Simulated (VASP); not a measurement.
# Be4TeSe3 (I-43m) in VASP: single point with PBE

Aim: the single point of Be4TeSe3 with PBE.

Everything below comes from runs of VASP 6.6.1. Logs are shortened: lines on timing, memory, paths and dates and some standing lists are left out, and cuts for length are marked.

## 1. The cell of the first run

It takes space group I-43m (No. 217, cubic). Conventional cell: a = 6.363 Å, b = 6.363 Å, c = 6.363 Å, α = 90.00°, β = 90.00°, γ = 90.00°. Within 3.3 Å of Be (site symmetry 3m) lie 2 Te at 2.53 to 2.98 Å and 6 Se at 2.69 to 2.84 Å and 6 Be at 3.20 Å. Te (site symmetry -43m) has 8 Be at 2.53 to 2.98 Å and 6 Se at 3.18 Å within 3.3 Å. Se (site symmetry -42m) has 8 Be at 2.69 to 2.84 Å and 2 Te at 3.18 Å and 4 Se at 3.18 Å within 3.5 Å.

## 2. Single point, PBE

INCAR

```
PREC     = Accurate       # precision mode
ENCUT    = 600            # plane-wave cutoff, eV
EDIFF    = 1E-6           # SCF threshold, eV
ISMEAR   = 0              # smearing method
SIGMA    = 0.15           # smearing width, eV
LREAL    = False          # projectors in reciprocal space
LASPH    = True           # aspherical terms in the spheres
NELM     = 120            # most SCF steps
ALGO     = Normal         # electronic algorithm
ISIF     = 2              # what is computed and relaxed
LWAVE    = False          # write WAVECAR
LCHARG   = True           # write CHGCAR
GGA      = PE             # functional
LELF     = True           # ELF
LVHAR    = True         
NBANDS   = 26             # bands
GGA_COMPAT= False
```

KPOINTS

```
regular mesh
0
Gamma
  3 3 3
```

POSCAR

```
Be4TeSe3
1.0
   -3.1817300529      3.1817300529      3.1817300529
    3.1817300529     -3.1817300529      3.1817300529
    3.1817300529      3.1817300529     -3.1817300529
Be Te Se
4 1 3
Direct
    0.4599782957      0.0000000000      0.0000000000
    0.0000000000      0.4599782957      0.0000000000
    0.0000000000      0.0000000000      0.4599782957
    0.5400217043      0.5400217043      0.5400217043
    0.0000000000      0.0000000000      0.0000000000
    0.0000000000      0.5000000000      0.5000000000
    0.5000000000      0.0000000000      0.5000000000
    0.5000000000      0.5000000000      0.0000000000
```

Potentials or basis: VASP PAW PBE potentials, release 64 (Be, Te, Se).

On the command line:

```
$ cat potpaw_PBE.64/Be/POTCAR potpaw_PBE.64/Te/POTCAR potpaw_PBE.64/Se/POTCAR > POTCAR
$ mpirun -np 1 vasp_std > vasp.out
```

OUTCAR:

```text
PREC = Accurate
   ENCUT = 600
   EDIFF = 1E-6
   ISMEAR = 0
   LREAL = False
   LASPH = True
   NELM = 120
   ISIF = 2
   GGA = PE

 ion  position               nearest neighbor table
   1  0.460  0.000  0.000-   5 2.53   5 2.98
   2  0.000  0.460  0.000-   5 2.53   5 2.98
   3  0.000  0.000  0.460-   5 2.53   5 2.98
   4  0.540  0.540  0.540-   5 2.53   5 2.98
   5  0.000  0.000  0.000-   1 2.53   2 2.53   3 2.53   4 2.53   4 2.98   3 2.98   2 2.98   1 2.98
                             6 3.18   7 3.18   6 3.18   8 3.18   7 3.18   8 3.18
   6  0.000  0.500  0.500-   5 3.18   5 3.18
   7  0.500  0.000  0.500-   5 3.18   5 3.18
   8  0.500  0.500  0.000-   5 3.18   5 3.18

  LATTYP: Found a body centered cubic cell.
 ALAT       =     6.3634601058

  Lattice vectors:

 A1 = (  -3.1817300529,   3.1817300529,   3.1817300529)
 A2 = (   3.1817300529,  -3.1817300529,   3.1817300529)
 A3 = (   3.1817300529,   3.1817300529,  -3.1817300529)

Analysis of symmetry for initial positions (statically):
=====================================================================
 Subroutine PRICEL returns:
 Original cell was already a primitive cell.

 Routine SETGRP: Setting up the symmetry group for a
 body centered cubic supercell.

 Subroutine GETGRP returns: Found 24 space group operations
 (whereof 24 operations were pure point group operations)
 out of a pool of 48 trial point group operations.

The static configuration has the point symmetry T_d .

Analysis of symmetry for dynamics (positions and initial velocities):
=====================================================================
 Subroutine PRICEL returns:
 Original cell was already a primitive cell.

 Routine SETGRP: Setting up the symmetry group for a
 body centered cubic supercell.

 Subroutine GETGRP returns: Found 24 space group operations
 (whereof 24 operations were pure point group operations)
 out of a pool of 48 trial point group operations.

The dynamic configuration has the point symmetry T_d .

 Subroutine INISYM returns: Found 24 space group operations
 (whereof 24 operations are pure point group operations),
 and found     1 'primitive' translations

----------------------------------------------------------------------------------------

                                     Primitive cell

  volume of cell :     128.8398

  direct lattice vectors                    reciprocal lattice vectors
    -3.181730053  3.181730053  3.181730053     0.000000000  0.157147210  0.157147210
     3.181730053 -3.181730053  3.181730053     0.157147210  0.000000000  0.157147210
     3.181730053  3.181730053 -3.181730053     0.157147210  0.157147210  0.000000000

  length of vectors
     5.510918108  5.510918108  5.510918108     0.222239715  0.222239715  0.222239715

  position of ions in fractional coordinates (direct lattice)
     0.459978296  0.000000000  0.000000000
     0.000000000  0.459978296  0.000000000
     0.000000000  0.000000000  0.459978296
     0.540021704  0.540021704  0.540021704
     0.000000000  0.000000000  0.000000000
     0.000000000  0.500000000  0.500000000
     0.500000000  0.000000000  0.500000000
     0.500000000  0.500000000  0.000000000

  ion indices of the primitive-cell ions
   primitive index   ion index
                 1           1
                 2           2
                 3           3
                 4           4
                 5           5
                 6           6
                 7           7
                 8           8

----------------------------------------------------------------------------------------

 KPOINTS: regular mesh

Automatic generation of k-mesh.
 Grid dimensions read from file:
 generate k-points for:    3    3    3

 Generating k-lattice:

  Cartesian coordinates                     Fractional coordinates (reciprocal lattice)
     0.000000000  0.052382403  0.052382403     0.333333333  0.000000000  0.000000000
     0.052382403  0.000000000  0.052382403     0.000000000  0.333333333  0.000000000
     0.052382403  0.052382403  0.000000000     0.000000000  0.000000000  0.333333333

  Length of vectors
     0.074079905  0.074079905  0.074079905

  Shift w.r.t. Gamma in fractional coordinates (k-lattice)
     0.000000000  0.000000000  0.000000000

 Subroutine IBZKPT returns following result:
 ===========================================

 Found      4 irreducible k-points:

 Following reciprocal coordinates:
            Coordinates               Weight
  0.000000  0.000000  0.000000      1.000000
  0.333333  0.000000  0.000000     12.000000
  0.333333  0.333333  0.000000      8.000000
 -0.333333  0.333333  0.333333      6.000000
   k-points           NKPTS =      4   k-points in BZ     NKDIM =      4   number of bands    NBANDS=     26
   number of dos      NEDOS =    301   number of ions     NIONS =      8
   total plane-waves  NPLWV = 110592
   dimension x,y,z NGX =    48 NGY =   48 NGZ =   48
   dimension x,y,z NGXF=    96 NGYF=   96 NGZF=   96
   ions per type =               4   1   3
   NGX,Y,Z   is equivalent  to a cutoff of  14.48, 14.48, 14.48 a.u.
   NGXF,Y,Z  is equivalent  to a cutoff of  28.96, 28.96, 28.96 a.u.
 SYSTEM =  unknown system
   PREC   = accura    normal or accurate (medium, high low for compatibility)
   ISTART =      0    job   : 0-new  1-cont  2-samecut
   ICHARG =      2    charge: 1-file 2-atom 10-const
   ISPIN  =      1    spin polarized calculation?
   LNONCOLLINEAR =      F non collinear calculations
   LSORBIT =      F    spin-orbit coupling
   LASPH  =      T    aspherical Exc in radial PAW
   ENCUT  =  600.0 eV  44.10 Ry    6.64 a.u.  11.01 11.01 11.01*2*pi/ulx,y,z
   NELM   =    120;   NELMIN=  2; NELMDL= -5     # of ELM steps
   EDIFF  = 0.1E-05   stopping-criterion for ELM
   LREAL  =      F    real-space projection
   EDIFFG = 0.1E-04   stopping-criterion for IOM
   NSW    =      0    number of steps for IOM
   IBRION =     -1    ionic relax: 0-MD 1-quasi-New 2-CG
   NFREE  =      0    steps in history (QN), initial steepest desc. (CG)
   ISIF   =      2    stress and relaxation
   ISYM   =      2    0-nonsym 1-usesym 2-fastsym
   POTIM  = 0.5000    time-step for ionic-motion
   TEBEG  =    0.0;   TEEND  =   0.0 temperature during run
   PSTRESS=    0.0 pullay stress
   NELECT =      32.0000    total number of electrons
   NUPDOWN=      -1.0000    fix difference up-down
   EMIN   =  10.00;   EMAX   =-10.00  energy-range for DOS
   EFERMI =   0.00;   METHOD = LEGACY
   ISMEAR =     0;   SIGMA  =   0.15  broadening in eV -4-tet -1-fermi 0-gaus
   EFERMI_NEDOS =   21; number of points for ismear=-14 and -15
   IALGO  =     38    algorithm
   IMIX   =      4    mixing-type and parameters
     AMIX     =   0.40;   BMIX     =  1.00
     AMIX_MAG =   1.60;   BMIX_MAG =  1.00
  volume/ion in A,a.u.               =      16.10       108.68
  Fermi-wavevector in a.u.,A,eV,Ry     =   1.029062  1.944645 14.408140  1.058968
  Thomas-Fermi vector in A             =   2.163090
   LORBIT       =      0    0 simple, 1 ext, 2 COOP (PROOUT), +10 PAW based schemes
   GGA     = PE    functional components
   LHFCALC =     F    Hartree Fock is set to
   AEXX    =    0.0000 exact exchange contribution
   IVDW    =     0    specifies the selected vdW correction
   LEPSILON=     F    determine dielectric tensor
   LRPA    =     F    only Hartree local field effects (RPA)
 non-spin polarized calculation
 Gauss-broadening in eV      SIGMA  =   0.15
  energy-cutoff  :      600.00
  volume of cell :      128.84
 maximum number of plane-waves:      4325
 NGX is ok and might be reduce to    48
   NGX = 21   NGY = 21   NGZ = 21

 number of electron      31.9999999 magnetization

 Free energy of the ion-electron system (eV)
  ---------------------------------------------------
  ext. energy  EPLUGINS =         0.00000000
  ---------------------------------------------------
  free energy    TOTEN  =       -24.02491475 eV

  energy without entropy =      -23.95598912  energy(sigma->0) =      -23.99045193

 E-fermi :   6.2741     XC(G=0): -10.2774

 val. band max:        6.1951158609   @ k =  -0.3333   0.3333   0.3333
 cond. band min:       7.0628499045   @ k =  -0.3333   0.3333   0.3333
 fundamental gap:      0.8677340436
 Fermi energy:         6.2741487690

 k-point     1 :       0.0000    0.0000    0.0000
  band No.  band energies     occupation
      1      -8.7553      2.00000
      2      -6.1229      2.00000
      3      -6.1229      2.00000
      4      -4.8018      2.00000
      5       0.1252      2.00000
      6       0.1252      2.00000
      7       0.1252      2.00000
      8       0.5944      2.00000
      9       0.5944      2.00000
     10       0.5944      2.00000
     11       4.5309      2.00000
     12       4.5309      2.00000
     13       4.5309      2.00000
     14       5.1890      2.00000
     15       5.1890      2.00000
     16       5.1890      2.00000
     17       7.1006      0.00000
     18       8.0110      0.00000
     19       8.0110      0.00000
     20       8.0110      0.00000
     21      10.9670      0.00000
     22      10.9670      0.00000
     23      12.6601      0.00000
     24      12.9828      0.00000
     25      12.9828      0.00000
     26      12.9877      0.00000

 k-point     2 :       0.3333    0.0000    0.0000
  band No.  band energies     occupation
      1      -8.1993      2.00000
      2      -6.8453      2.00000
      3      -6.3113      2.00000
      4      -5.3372      2.00000
      5      -0.1369      2.00000
      6       0.2928      2.00000
      7       0.8494      2.00000
      8       1.0747      2.00000
      9       1.9042      2.00000
     10       1.9647      2.00000
     11       2.8523      2.00000
     12       3.2282      2.00000
     13       5.5127      2.00000
     14       5.6111      2.00000
     15       5.8597      1.99991
     16       6.1353      1.80939
     17       6.1757      1.64689
     18       7.1122      0.00000
     19       7.2620      0.00000
     20       9.0742      0.00000
     21       9.7698      0.00000
     22       9.9924      0.00000
     23      11.3192      0.00000
     24      11.5690      0.00000
     25      11.7777      0.00000
     26      12.0828      0.00000

 k-point     3 :       0.3333    0.3333    0.0000
  band No.  band energies     occupation
      1      -7.3573      2.00000
      2      -7.3573      2.00000
      3      -6.9185      2.00000
      4      -5.5003      2.00000
      5       0.3986      2.00000
      6       0.3986      2.00000
      7       0.6044      2.00000
      8       1.7184      2.00000
      9       2.4448      2.00000
     10       2.4448      2.00000
     11       3.7174      2.00000
     12       3.7174      2.00000
     13       4.2428      2.00000
     14       4.4596      2.00000
     15       4.4596      2.00000
     16       4.5526      2.00000
     17       7.9214      0.00000
     18       8.4118      0.00000
     19       8.4118      0.00000
     20       9.5970      0.00000
     21       9.7838      0.00000
     22       9.7838      0.00000
     23      10.2494      0.00000
     24      10.5063      0.00000
     25      10.5063      0.00000
     26      11.9367      0.00000

 k-point     4 :      -0.3333    0.3333    0.3333
  band No.  band energies     occupation
      1      -7.7949      2.00000
      2      -7.1649      2.00000
      3      -6.7814      2.00000
      4      -4.6052      2.00000
      5      -1.0840      2.00000
      6      -1.0840      2.00000
      7      -0.1344      2.00000
      8       1.7034      2.00000
      9       1.7034      2.00000
     10       3.6231      2.00000
     11       4.3522      2.00000
     12       4.4881      2.00000
     13       5.5817      2.00000
     14       6.1951      1.54381
     15       6.1951      1.54381
     16       7.0628      0.00000
     17       7.0628      0.00000
     18       7.8408      0.00000
     19       7.8408      0.00000
     20       8.7110      0.00000
     21       8.7110      0.00000
     22       8.8457      0.00000
     23       9.6670      0.00000
     24      10.4692      0.00000
     25      11.3646      0.00000
     26      11.5264      0.00000

------------------------ aborting loop because EDIFF is reached ----------------------------------------

  FORCE on cell =-STRESS in cart. coord.  units (eV):
  Direction    XX          YY          ZZ          XY          YZ          ZX
  --------------------------------------------------------------------------------------
  -------------------------------------------------------------------------------------
  Total        0.0349967      0.0349967      0.0349967      0.0000000     -0.0000000      0.0000000
  in kB        0.4351985      0.4351985      0.4351985      0.0000000     -0.0000000      0.0000000
  external PRESSURE =       0.4351985 kB  Pullay stress =       0.0000000 kB

 VOLUME and BASIS-vectors are now :
 -----------------------------------------------------------------------------
  energy-cutoff  :      600.00
  volume of cell :      128.84
      direct lattice vectors                 reciprocal lattice vectors
    -3.181730053  3.181730053  3.181730053     0.000000000  0.157147210  0.157147210
     3.181730053 -3.181730053  3.181730053     0.157147210  0.000000000  0.157147210
     3.181730053  3.181730053 -3.181730053     0.157147210  0.157147210  0.000000000

 POSITION                                       TOTAL-FORCE (eV/Angst)
 -----------------------------------------------------------------------------------
     -1.46353      1.46353      1.46353        -0.023157      0.023157      0.023157
      1.46353     -1.46353      1.46353         0.023157     -0.023157      0.023157
      1.46353      1.46353     -1.46353         0.023157      0.023157     -0.023157
      1.71820      1.71820      1.71820        -0.023157     -0.023157     -0.023157
      0.00000      0.00000      0.00000        -0.000000      0.000000     -0.000000
      3.18173      0.00000      0.00000        -0.000000      0.000000     -0.000000
      0.00000      3.18173      0.00000        -0.000000      0.000000      0.000000
      0.00000      0.00000      3.18173        -0.000000      0.000000     -0.000000
 -----------------------------------------------------------------------------------
    total drift:                                0.000000      0.000000      0.000000

  FREE ENERGIE OF THE ION-ELECTRON SYSTEM (eV)
  ---------------------------------------------------
  free  energy   TOTEN  =       -24.0249147474 eV

  energy  without entropy=      -23.9559891152  energy(sigma->0) =      -23.99045193
```

Wall time 42 s (1 thread of AMD EPYC 7R43 (Zen 3), shared host); peak memory 0.28 GiB.

Results:

- Free energy: -24.0249 eV
- Pressure: 0.0 GPa
- Largest force: 0.040 eV/Å
- Band gap on the k mesh: zero (band 16 reaches 7.06 eV, above the bottom of band 17 at 6.18 eV)

Forces on the atoms (eV/Å):
```
Be  -0.023  0.023  0.023
Be   0.023 -0.023  0.023
Be   0.023  0.023 -0.023
Be  -0.023 -0.023 -0.023
Te   0.000  0.000  0.000
Se   0.000  0.000  0.000
Se   0.000  0.000  0.000
Se   0.000  0.000  0.000
```

Caveat: the k points lie up to 0.47 Å⁻¹ apart; spin-orbit coupling is left out, which moves the levels of the heavy elements.
